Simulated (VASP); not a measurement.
# Cs3HO (Pm-3m) in VASP: further runs, part 2 of 2

VASP 6.6.1. Earlier steps stand in the parts before.

### 3 Single point, PBE

This run uses another cell than the first one, of 34.82 Å³/atom, 0.752 times its volume.

The input, INCAR:

```
PREC = Accurate
ENCUT = 520
EDIFF = 1E-7
ISMEAR = 0
SIGMA = 0.01
LREAL = False
LASPH = True
NELM = 60
ALGO = Normal
ISIF = 2
LWAVE = False
LCHARG = False
GGA = PE
NBANDS = 25
```

The input, KPOINTS:

```
regular mesh
0
Gamma
  6 6 6
```

The input, POSCAR:

```
Cs3HO
1.0
    5.5837000000      0.0000000000      0.0000000000
    0.0000000000      5.5837000000      0.0000000000
    0.0000000000      0.0000000000      5.5837000000
H O Cs
1 1 3
Direct
    0.0000000000      0.0000000000      0.0000000000
    0.5000000000      0.5000000000      0.5000000000
    0.5000000000      0.5000000000      0.0000000000
    0.5000000000      0.0000000000      0.5000000000
    0.0000000000      0.5000000000      0.5000000000
```

Potentials or basis: VASP PAW PBE potentials, release 64 (H, O, Cs_sv).

Launch:

```
> cat potpaw_PBE.64/H/POTCAR potpaw_PBE.64/O/POTCAR potpaw_PBE.64/Cs_sv/POTCAR > POTCAR
> mpirun -np 1 vasp_std > vasp.out
```

OUTCAR:

```text
PREC = Accurate
   ENCUT = 520
   EDIFF = 1E-7
   ISMEAR = 0
   LREAL = False
   LASPH = True
   NELM = 60
   ISIF = 2
   GGA = PE

 ion  position               nearest neighbor table
   1  0.000  0.000  0.000-
   2  0.500  0.500  0.500-
   3  0.500  0.500  0.000-
   4  0.500  0.000  0.500-
   5  0.000  0.500  0.500-

  LATTYP: Found a simple cubic cell.
 ALAT       =     5.5837000000

  Lattice vectors:

 A1 = (   5.5837000000,   0.0000000000,   0.0000000000)
 A2 = (   0.0000000000,   5.5837000000,   0.0000000000)
 A3 = (   0.0000000000,   0.0000000000,   5.5837000000)

Analysis of symmetry for initial positions (statically):
=====================================================================
 Subroutine PRICEL returns:
 Original cell was already a primitive cell.

 Routine SETGRP: Setting up the symmetry group for a
 simple cubic supercell.

 Subroutine GETGRP returns: Found 48 space group operations
 (whereof 48 operations were pure point group operations)
 out of a pool of 48 trial point group operations.

The static configuration has the point symmetry O_h .

Analysis of symmetry for dynamics (positions and initial velocities):
=====================================================================
 Subroutine PRICEL returns:
 Original cell was already a primitive cell.

 Routine SETGRP: Setting up the symmetry group for a
 simple cubic supercell.

 Subroutine GETGRP returns: Found 48 space group operations
 (whereof 48 operations were pure point group operations)
 out of a pool of 48 trial point group operations.

The dynamic configuration has the point symmetry O_h .

 Subroutine INISYM returns: Found 48 space group operations
 (whereof 48 operations are pure point group operations),
 and found     1 'primitive' translations

[... 114 lines left out ...]
     AMIX     =   0.40;   BMIX     =  1.00
     AMIX_MAG =   1.60;   BMIX_MAG =  1.00
  volume/ion in A,a.u.               =      34.82       234.96
  Fermi-wavevector in a.u.,A,eV,Ry     =   0.949830  1.794918 12.274855  0.902176
  Thomas-Fermi vector in A             =   2.078149
   LORBIT       =      0    0 simple, 1 ext, 2 COOP (PROOUT), +10 PAW based schemes
   GGA     = PE    functional components
   LHFCALC =     F    Hartree Fock is set to
   AEXX    =    0.0000 exact exchange contribution
   IVDW    =     0    specifies the selected vdW correction
   LEPSILON=     F    determine dielectric tensor
   LRPA    =     F    only Hartree local field effects (RPA)
 non-spin polarized calculation
 Gauss-broadening in eV      SIGMA  =   0.01
  energy-cutoff  :      520.00
  volume of cell :      174.09
 maximum number of plane-waves:      4709
 NGX is ok and might be reduce to    42
   NGX = 21   NGY = 21   NGZ = 21

 number of electron      33.9999990 magnetization

 Free energy of the ion-electron system (eV)
  ---------------------------------------------------
  ext. energy  EPLUGINS =         0.00000000
  ---------------------------------------------------
  free energy    TOTEN  =       -13.35010614 eV

  energy without entropy =      -13.35010614  energy(sigma->0) =      -13.35010614

 E-fermi :   2.1119     XC(G=0):  -7.5766

 val. band max:        2.0064237494   @ k =   0.0000   0.0000   0.0000
 cond. band min:       2.7311177916   @ k =   0.5000   0.0000   0.0000
 fundamental gap:      0.7246940423
 Fermi energy:         2.1118781465

 k-point     1 :       0.0000    0.0000    0.0000
  band No.  band energies     occupation
      1     -20.7252      2.00000
      2     -20.3597      2.00000
      3     -20.3597      2.00000
      4     -13.1096      2.00000
      5      -8.1527      2.00000
      6      -8.1527      2.00000
[... 549 lines left out ...]
     24       5.9235      0.00000
     25       6.0115      0.00000

------------------------ aborting loop because EDIFF is reached ----------------------------------------

  FORCE on cell =-STRESS in cart. coord.  units (eV):
  Direction    XX          YY          ZZ          XY          YZ          ZX
  --------------------------------------------------------------------------------------
  -------------------------------------------------------------------------------------
  Total        2.7261007      2.7261007      2.7261007      0.0000000      0.0000000     -0.0000000
  in kB       25.0891671     25.0891671     25.0891671      0.0000000      0.0000000     -0.0000000
  external PRESSURE =      25.0891671 kB  Pullay stress =       0.0000000 kB

 VOLUME and BASIS-vectors are now :
 -----------------------------------------------------------------------------
  energy-cutoff  :      520.00
  volume of cell :      174.09
      direct lattice vectors                 reciprocal lattice vectors
     5.583700000  0.000000000  0.000000000     0.179092716  0.000000000  0.000000000
     0.000000000  5.583700000  0.000000000     0.000000000  0.179092716  0.000000000
     0.000000000  0.000000000  5.583700000     0.000000000  0.000000000  0.179092716

 POSITION                                       TOTAL-FORCE (eV/Angst)
 -----------------------------------------------------------------------------------
      0.00000      0.00000      0.00000         0.000000      0.000000      0.000000
      2.79185      2.79185      2.79185         0.000000      0.000000      0.000000
      2.79185      2.79185      0.00000         0.000000      0.000000      0.000000
      2.79185      0.00000      2.79185         0.000000      0.000000      0.000000
      0.00000      2.79185      2.79185         0.000000      0.000000      0.000000
 -----------------------------------------------------------------------------------
    total drift:                                0.000000     -0.000000      0.000000

  FREE ENERGIE OF THE ION-ELECTRON SYSTEM (eV)
  ---------------------------------------------------
  free  energy   TOTEN  =       -13.3501061378 eV

  energy  without entropy=      -13.3501061378  energy(sigma->0) =      -13.35010614
```

It took 92 s on 1 thread of AMD EPYC 7R13 (Zen 3), shared host; peak memory 0.25 GiB.

Results:

| Item | Value |
| --- | --- |
| Free energy | -13.3501 eV |
| Pressure | 2.5 GPa |
| Band gap on the k mesh | 0.72 eV, indirect (least direct gap 0.81 eV) |

Levels at points of the mesh, in eV from the valence-band top:
| k point | band 13 | band 14 | band 15 | band 16 | band 17 | band 18 | band 19 | band 20 | band 21 | band 22 |
| --- | --- | --- | --- | --- | --- | --- | --- | --- | --- | --- |
| (0.00, 0.00, 0.00) | -8.71 | -2.59 | 0.00 | 0.00 | 0.00 | 1.50 | 1.50 | 2.21 | 2.21 | 2.21 |
| (0.50, 0.00, 0.00) | -8.68 | -2.05 | -1.31 | -0.08 | -0.08 | 0.72 | 2.67 | 2.79 | 2.79 | 3.04 |
| (0.50, 0.50, 0.00) | -8.45 | -1.98 | -1.49 | -1.49 | -0.18 | 2.06 | 2.06 | 2.15 | 3.61 | 3.61 |
| (0.50, 0.50, 0.50) | -8.44 | -2.32 | -1.69 | -1.69 | -1.69 | 3.00 | 3.00 | 3.00 | 3.18 | 3.92 |

Caveat: spin-orbit coupling is left out, which moves the levels of the heavy elements. PBE gaps usually lie below the measured ones, often by a third to a half.
